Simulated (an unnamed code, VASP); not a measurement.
Rb in VASP and in the unnamed code

```
Rb
1.0
     4.99157    0.00000    0.00000
    -2.00353    4.57183    0.00000
    -1.49402   -2.28592    4.17831
Rb
1
Cartesian
  0.0000 0.0000 0.0000
```

Alike in both runs: task relaxation of cell and atoms; functional BLYP; dispersion D3(BJ); k mesh 5 × 5 × 5; no spin polarisation.

```csv
,VASP,unnamed code
version,VASP 6.6.1,unnamed code
potentials or method,"VASP PAW PBE potentials, release 64 (Rb_sv), cutoff 600 eV","plane waves, PAW"
occupations,"gaussian, width 0.1 eV",gaussian
valence electrons in the cell,9,9
```

The unnamed code gave:

| Quantity | Value |
| --- | --- |
| relaxed volume (Å³/atom) | 79.74 |
| relaxed cell length with the largest relative difference (Å) | 4.706 |

Estimate VASP's values.

relaxed volume (Å³/atom): 79.89; relaxed cell length with the largest relative difference (Å): 4.708.

VASP's potentials were made for PBE, not for BLYP. The unnamed code's warnings: stress scf threshold loose.

Noted on VASP's run: the volume moved by over 15 %.
